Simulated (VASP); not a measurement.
Input of a VASP 6.6.1 run:

INCAR

```
SYSTEM = EuSb
ALGO = Normal
EDIFF = 1E-7
ENCUT = 520
GGA = PE
ISIF = 2
ISMEAR = 0
ISPIN = 2
LASPH = .TRUE.
LCHARG = .FALSE.
LMAXMIX = 6
LORBIT = 11
LREAL = .FALSE.
LWAVE = .FALSE.
MAGMOM = 7.49 -7.49 0 0
NBANDS = 34
NELM = 150
PREC = Accurate
SIGMA = 0.05
```

The input KPOINTS:

```
k-points
0
G
  10 10 5
  0 0 0
```

The input POSCAR:

```
EuSb
1.0
    3.9072712516      0.0000000000      0.0000000000
    0.0000000000      3.9072712516      0.0000000000
    0.0000000000      0.0000000000      7.8145425033
Eu Sb
2 2
Direct
    0.0000000000      0.0000000000      0.0000000000
    0.0000000000      0.0000000000      0.5000000000
    0.5000000000      0.5000000000      0.2500000000
    0.5000000000      0.5000000000      0.7500000000
```

Potentials or basis: VASP PAW PBE potentials, release 64 (Eu, Sb).

The run is started by

```bash
$ cat potpaw_PBE.64/Eu/POTCAR potpaw_PBE.64/Sb/POTCAR > POTCAR
$ mpirun -np 1 vasp_std > vasp.out
```

Problem. Predict the site moments.

Solution. Eu +6.55, -6.55; Sb +0.00 μB.

Problem. Estimate the band gap on the k mesh.

Solution. Zero (filled and empty bands overlap).

Problem. Predict the pressure.

Solution. 0.7 GPa.

Problem. What does it give for the net moment?

Solution. 0.00 μB per cell.

Stress tensor (GPa, compression positive):
```
0.73 0.00 0.00
0.00 0.73 0.00
0.00 0.00 0.63
```

Caveat: spin-orbit coupling is left out, which moves the levels of the heavy elements; without U or exact exchange the f levels are misplaced, which can close gaps and shift moments and volumes. The state reached can hang on the start; a lower one may exist.

Time and hardware: the PBE single point behind this (4 atoms in its input) took 19 min on one MPI rank of Intel Xeon 6975P-C. The host was shared with other jobs, which can slow a run.
